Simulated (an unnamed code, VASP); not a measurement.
**One calculation of BaTe, two programs**

INCAR

```
SYSTEM = BaTe
PREC = Accurate ; ENCUT = 520
EDIFF = 1E-7 ; ISMEAR = 0
SIGMA = 0.05 ; LREAL = .False.
LASPH = .True. ; NELM = 100
ALGO = Normal ; ISIF = 2
LWAVE = .False. ; LCHARG = .False.
GGA = PS ; NBANDS = 15
```

KPOINTS

```
regular mesh
0
Gamma
  6 6 6
  0 0 0
```

File POSCAR:

```
BaTe
1.0
    3.9214687200      0.0000000000      0.0000000000
    0.0000000000      3.9214687200      0.0000000000
    0.0000000000      0.0000000000      4.2624660000
Ba Te
1 1
Direct
    0.0000000000      0.0000000000      0.0000000000
    0.5000000000      0.5000000000      0.5000000000
```

Input for the unnamed code:

```yaml
crystal:
  lattice:
    - [3.92146872, 0.0, 0.0]
    - [0.0, 3.92146872, 0.0]
    - [0.0, 0.0, 4.262466]
  atoms:
    - { symbol: Ba, position: [0.0, 0.0, 0.0] }
    - { symbol: Te, position: [0.5, 0.5, 0.5] }
basis:
  ecutwfc: 420
kpoints:
  mp_grid: { grid: [6, 6, 6] }
hamiltonian:
  xc: pbesol
scf:
  occupations: { method: gaussian, width: 0.05 }
output:
  forces: true
  stress: true
  eigenvalues: true
```

Change from the starting cell: strain -0.080 along x and y, +0.000 along z, atoms carried along.

Alike in both runs: task single point; functional PBEsol; k mesh 6 × 6 × 6; occupations gaussian, width 0.05 eV; no spin polarisation.

```csv
,VASP,unnamed code
version,VASP 6.6.1,unnamed code
potentials or method,"VASP PAW PBE potentials, release 64 (Ba_sv, Te)","scalar-relativistic, plane waves, PAW"
plane-wave cutoff (eV),520,420
valence electrons in the cell,16,26
```

|  | VASP | unnamed code | unnamed code less VASP |
| --- | --- | --- | --- |
| gap on the k mesh at the Fermi level (eV) | none | none | - |
| pressure (GPa) | 5.0 | 4.1 | -0.88 |
| traceless stress, the component that is largest in VASP (GPa) | -4.31 | -4.34 | -0.028 |

VASP's potentials were made for PBE, not for PBEsol. A gap of «none» marks a metal or a gap that the smearing closes. The functional is the same, so the differences come from potentials, cutoffs and numerics. VASP's potentials hold 16 valence electrons a cell and the unnamed code's 26, so a difference there can come from the potentials and not from the codes.

Spin-orbit coupling is off throughout.
